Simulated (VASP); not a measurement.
# SiO2 (Cc) in VASP: notebook, part 2 of 2

VASP 6.6.1. Earlier steps stand in the parts before.

## Step 4: Electric field gradients, PBEsol (equal xy, yz and zx shear strains of +1 %)

The input, INCAR:

```
SYSTEM = SiO2
ALGO = Normal
EDIFF = 1E-8
ENCUT = 520
GGA = PS
GGA_COMPAT = .False.
ISIF = 2
ISMEAR = -1
LASPH = .True.
LCHARG = .False.
LEFG = .True.
LREAL = .False.
LWAVE = .False.
NBANDS = 25
NELM = 120
PREC = Accurate
SIGMA = 0.03
```

The input, KPOINTS:

```
k-points
0
Gamma
  7 7 7
  0 0 0
```

The input, POSCAR:

```
SiO2
1.0
   -2.3434597500      2.3808997500      3.7440000000
    2.3808997500     -2.3434597500      3.7440000000
    2.3672002500      2.3672002500     -3.7202595000
Si O
2 4
Direct
    0.0000000000      0.0000000000      0.0000000000
    0.7500000000      0.2500000000      0.5000000000
    0.9983800000      0.6250000000      0.8733800000
    0.3750000000      0.2483800000      0.3733800000
    0.7516200000      0.1250000000      0.1266200000
    0.8750000000      0.0016200000      0.6266200000
```

Potentials or basis: VASP PAW PBE potentials, release 64 (Si, O).

Run with:

```bash
$ cat potpaw_PBE.64/Si/POTCAR potpaw_PBE.64/O/POTCAR > POTCAR
$ mpirun -np 1 vasp_std > vasp.out
```

OUTCAR:

```text
SYSTEM = SiO2
   EDIFF = 1E-8
   ENCUT = 520
   GGA = PS
   ISIF = 2
   ISMEAR = -1
   LASPH = .True.
   LREAL = .False.
   NELM = 120
   PREC = Accurate

 ion  position               nearest neighbor table
   1  0.000  0.000  0.000-   5 1.61   6 1.62   3 1.62   4 1.64   2 3.01   2 3.01   2 3.04   2 3.04

   2  0.750  0.250  0.500-   6 1.61   5 1.62   4 1.62   3 1.64   1 3.01   1 3.01   1 3.04   1 3.04

   3  0.998  0.625  0.873-   1 1.62   2 1.64
   4  0.375  0.248  0.373-   2 1.62   1 1.64
   5  0.752  0.125  0.127-   1 1.61   2 1.62
   6  0.875  0.002  0.627-   2 1.61   1 1.62

  Warning from LATTYP: Got some problem with cell dimensions!
  Tried to take original basis but could not verify dimensions!
  LATTYP: Found a base centered monoclinic cell.
 ALAT       =     6.7485685860
 B/A-ratio  =     0.9900252466
 C/A-ratio  =     0.7416029268
 COS(beta)  =    -0.6636622617

  Lattice vectors:

 A1 = (  -0.0237405000,  -4.7481000000,  -0.0237405000)
 A2 = (  -4.7481000000,  -0.0237405000,  -0.0237405000)
 A3 = (   2.3672002500,   2.3672002500,  -3.7202595000)

Analysis of symmetry for initial positions (statically):
=====================================================================
 Subroutine PRICEL returns:
 Original cell was already a primitive cell.

 Routine SETGRP: Setting up the symmetry group for a
 base centered monoclinic supercell.

 Subroutine GETGRP returns: Found  2 space group operations
 (whereof  1 operations were pure point group operations)
 out of a pool of  4 trial point group operations.

The static configuration has the point symmetry C_1 .
 The point group associated with its full space group is C_1h.

[... 856 lines left out ...]
  Total        1.2346729      1.2346729      0.2146010     -0.5801727     -0.9645590     -0.9645590
  in kB       23.4379377     23.4379377      4.0737965    -11.0134856    -18.3103345    -18.3103346
  external PRESSURE =      16.9832240 kB  Pullay stress =       0.0000000 kB

 VOLUME and BASIS-vectors are now :
 -----------------------------------------------------------------------------
  energy-cutoff  :      520.00
  volume of cell :       84.40
      direct lattice vectors                 reciprocal lattice vectors
    -2.343459750  2.380899750  3.744000000    -0.001712312  0.209956593  0.132505787
     2.380899750 -2.343459750  3.744000000     0.209956593 -0.001712312  0.132505787
     2.367200250  2.367200250 -3.720259500     0.209573173  0.209573173 -0.002095732

 POSITION                                       TOTAL-FORCE (eV/Angst)
 -----------------------------------------------------------------------------------
      0.00000      0.00000      0.00000        -0.037780      0.486683      0.223793
      0.02123      2.38341      1.88387         0.486683     -0.037780      0.223793
      1.21586      2.97985      2.82873        -0.316961     -0.079800     -0.253593
      0.59644      1.19463      0.94486        -0.079800     -0.316961     -0.253593
     -1.16404      1.79633      2.81101         0.089167     -0.141309      0.029799
     -0.56334      3.56283      0.95088        -0.141309      0.089167      0.029799
 -----------------------------------------------------------------------------------
    total drift:                                0.000160      0.000160      0.000068

  FREE ENERGIE OF THE ION-ELECTRON SYSTEM (eV)
  ---------------------------------------------------
  free  energy   TOTEN  =       -49.2851687868 eV

  energy  without entropy=      -49.2851687868  energy(sigma->0) =      -49.28516879

 Electric field gradients (V/A^2)
---------------------------------------------------------------------
 ion       V_xx      V_yy      V_zz      V_xy      V_xz      V_yz
---------------------------------------------------------------------
   1       1.020     4.794    -5.814     0.932     2.093     2.304
   2       4.794     1.020    -5.814     0.932     2.304     2.093
   3      27.648   -28.763     1.115     2.342    69.945     2.529
   4     -28.763    27.648     1.115     2.342     2.529    69.945
   5      26.984   -26.547    -0.437     0.708   -66.456     0.718
   6     -26.547    26.984    -0.437     0.708     0.718   -66.456
---------------------------------------------------------------------

 Electric field gradients after diagonalization (V/A^2)
 (convention: |V_zz| > |V_xx| > |V_yy|)
----------------------------------------------------------------------
 ion       V_xx      V_yy      V_zz     asymmetry (V_yy - V_xx)/ V_zz
----------------------------------------------------------------------
   1       5.682     1.064    -6.747       0.684
   2       5.682     1.064    -6.747       0.684
   3     -56.818   -28.858    85.676       0.326
   4     -56.818   -28.858    85.676       0.326
   5     -54.618   -26.511    81.129       0.346
   6     -54.618   -26.511    81.129       0.346
----------------------------------------------------------------------

           NMR quadrupolar parameters

 Cq : quadrupolar parameter    Cq=e*Q*V_zz/h
 eta: asymmetry parameters     (V_yy - V_xx)/ V_zz
 Q  : nuclear electric quadrupole moment in mb (millibarn)
----------------------------------------------------------------------
 ion       Cq(MHz)       eta       Q (mb)
----------------------------------------------------------------------
   1      -0.016       0.684       1.000
   2      -0.016       0.684       1.000
   3       0.207       0.326       1.000
   4       0.207       0.326       1.000
   5       0.196       0.346       1.000
   6       0.196       0.346       1.000
----------------------------------------------------------------------
```

stdout:

```text
POSCAR found type information on POSCAR SiO
 POSCAR found :  2 types and       6 ions
 scaLAPACK will be used
 -----------------------------------------------------------------------------
|                                                                             |
|                                                                             |
|     You enforced a specific xc type in the INCAR file but a different       |
|     I HOPE YOU KNOW WHAT YOU ARE DOING!                                     |
|                                                                             |
 -----------------------------------------------------------------------------

 LDA part: xc-table for (Slater+PW92), standard interpolation
 POSCAR, INCAR and KPOINTS ok, starting setup
 FFT: planning ... GRIDC
 FFT: planning ... GRID_SOFT
 FFT: planning ... GRID
 WAVECAR not read
 entering main loop
ion   1
     0.0000353    -0.1196936    -0.2884316     0.2381934    -0.2923538     0.2152468
     0.0000487    -0.1196936    -0.2884316     0.2381934    -0.2923538     0.2152468
     0.0000670    -0.1196936    -0.2884316     0.2381934    -0.2923538     0.2152468
     0.0000923    -0.1196936    -0.2884316     0.2381934    -0.2923538     0.2152468
[... 56 lines left out ...]
     0.0000293    -0.6555311    53.5040668     0.1040349    -0.6359953    21.2729302
     0.0000403    -0.6555310    53.5040570     0.1040349    -0.6359952    21.2729262
     0.0000555    -0.6555308    53.5040401     0.1040348    -0.6359950    21.2729194
     0.0000765    -0.6555305    53.5040119     0.1040348    -0.6359947    21.2729080
```

Run time: 7.4 min. Hardware: 1 thread of Oxide Virtual Turin-like, shared host; peak memory 0.3 GiB.

Results:

| Item | Value |
| --- | --- |
| Free energy | -49.2852 eV |
| Pressure | 1.7 GPa |
| Largest force | 0.537 eV/Å |
| Band gap on the k mesh | 5.95 eV |
| Largest electric field gradient by atom | Si -6.7; O +85.7, +81.1 (each value once) V/Å² |

Forces in eV/Å, atoms in the order of the input:
```
Si  -0.038  0.487  0.224
Si   0.487 -0.038  0.224
O   -0.317 -0.080 -0.254
O   -0.080 -0.317 -0.254
O    0.089 -0.141  0.030
O   -0.141  0.089  0.030
```

Stress tensor (GPa, compression positive):
```
 2.34 -1.10 -1.83
-1.10  2.34 -1.83
-1.83 -1.83  0.41
```

Electric field gradients, principal values (V/Å²):
```
atom    least   middle  greatest (by size)
1 Si    1.064    5.682              -6.747
2 Si    1.064    5.682              -6.747
 3 O  -28.858  -56.818              85.676
 4 O  -28.858  -56.818              85.676
 5 O  -26.511  -54.618              81.129
 6 O  -26.511  -54.618              81.129
```

Caveat: the cell differs from its parent crystal (equal xy, yz and zx shear strains of +1 %); without QUAD_EFG the Cq values of the log hold for a quadrupole moment of 1 mb, not for the nuclei; the PAW data sets were made with another functional, which shifts forces and pressure a little. A k mesh can miss the band edges.
